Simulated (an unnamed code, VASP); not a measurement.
## Two plane-wave programs on Ca3As

```
Ca As
1.0
     5.28688    0.00000    0.00000
     0.00000    5.28688    0.00000
     0.00000    0.00000    3.48255
Ca As
3 1
Direct
  0.00000 0.50000 0.50000
  0.50000 0.00000 0.50000
  0.00000 0.00000 0.00000
  0.50000 0.50000 0.50000
```

Alike in both runs: task relaxation of cell and atoms; functional PBE; k mesh 4 × 4 × 6; occupations gaussian, width 0.1 eV; no spin polarisation.

|  | VASP | unnamed code |
| --- | --- | --- |
| version | VASP 6.6.1 | unnamed code |
| potentials or method | VASP PAW PBE potentials, release 64 (Ca_sv, As), cutoff 600 eV | scalar-relativistic, plane waves, PAW |
| valence electrons in the cell | 35 | 45 |

The unnamed code gave:

* gap on the k mesh at the Fermi level, each at its own relaxed structure (eV): none
* relaxed volume (Å³/atom): 45.22
* relaxed length of the cell vector where the two differ most in proportion (Å): 5.742

Question: What did VASP give for the same quantities?

Answer: gap on the k mesh at the Fermi level, each at its own relaxed structure (eV): none; relaxed volume (Å³/atom): 44.27; relaxed length of the cell vector where the two differ most in proportion (Å): 5.603.

A gap of «none» marks a metal or a gap that the smearing closes. VASP's potentials hold 35 valence electrons a cell and the unnamed code's 45, so a difference there can come from the potentials and not from the codes.

Noted on VASP's run: the volume moved by over 15 %.

Cost of the runs:

|  | VASP | unnamed code |
| --- | --- | --- |
| wall time | not given | 104 s |
| run on | 1 core | 1 thread |
| processor | Intel Xeon Platinum 8488C (Sapphire Rapids) | Arm Neoverse V1 |
| launch command | `mpirun -np 1 vasp_std > vasp.out` | `dft run input.yaml --threads 1 --pin off --max-ram 2560MiB --backend cpu --events-out ev --progress --plain --runs-dir out` |

Each time is that of a single run on a host shared with other jobs, which can slow it. The unnamed code's time covers its whole relaxation, of 18 steps. The unnamed code was a development build. These times show the scale of the cost.
